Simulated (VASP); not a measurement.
A run of VASP 6.6.1 is set up as follows.

File INCAR:

```
SYSTEM = AlNi2
ALGO = Normal
EDIFF = 1E-6
ENCUT = 600
GGA = PS
GGA_COMPAT = .FALSE.
ISIF = 2
ISMEAR = 0
LASPH = .TRUE.
LCHARG = .FALSE.
LREAL = .FALSE.
LWAVE = .FALSE.
NBANDS = 32
NELM = 120
PREC = Accurate
SIGMA = 0.15
```

KPOINTS

```
k-points
0
G
  12 12 10
  0 0 0
```

POSCAR

```
AlNi2
1.0
    3.9748989536      0.0000000000      0.0000000000
   -1.9874494768      3.4423634713      0.0000000000
    0.0000000000      0.0000000000      4.9060444288
Al Ni
2 4
Direct
    0.3333333333      0.6666666667      0.1986937687
    0.6666666667      0.3333333333      0.8135360431
    0.3333333333      0.6666666667      0.6850647607
    0.6666666667      0.3333333333      0.3099902279
    0.0000000000      0.0000000000      0.4999580627
    0.0000000000      0.0000000000     -0.0006351338
```

Potentials or basis: VASP PAW PBE potentials, release 64 (Al, Ni).

Run with:

```sh
$ cat potpaw_PBE.64/Al/POTCAR potpaw_PBE.64/Ni/POTCAR > POTCAR
$ mpirun -np 1 vasp_std > vasp.out
```

What does it give for the pressure?

0.2 GPa.

Predict the band gap on the k mesh.

zero (bands 23 and 24 overlap by 4.24 eV).

Stress tensor (GPa, compression positive):
```
0.15 0.00 0.00
0.00 0.15 0.00
0.00 0.00 0.23
```

Caveat: the PAW data sets were made with another functional, which shifts forces and pressure a little. Spin polarisation is off, so any magnetic state and its effect on volume and gap are missing.

The PBEsol single point behind this (6 atoms in its input) took 11 min of wall time on one MPI rank of virtual AMD Turin. The host was shared, so the time is rough.
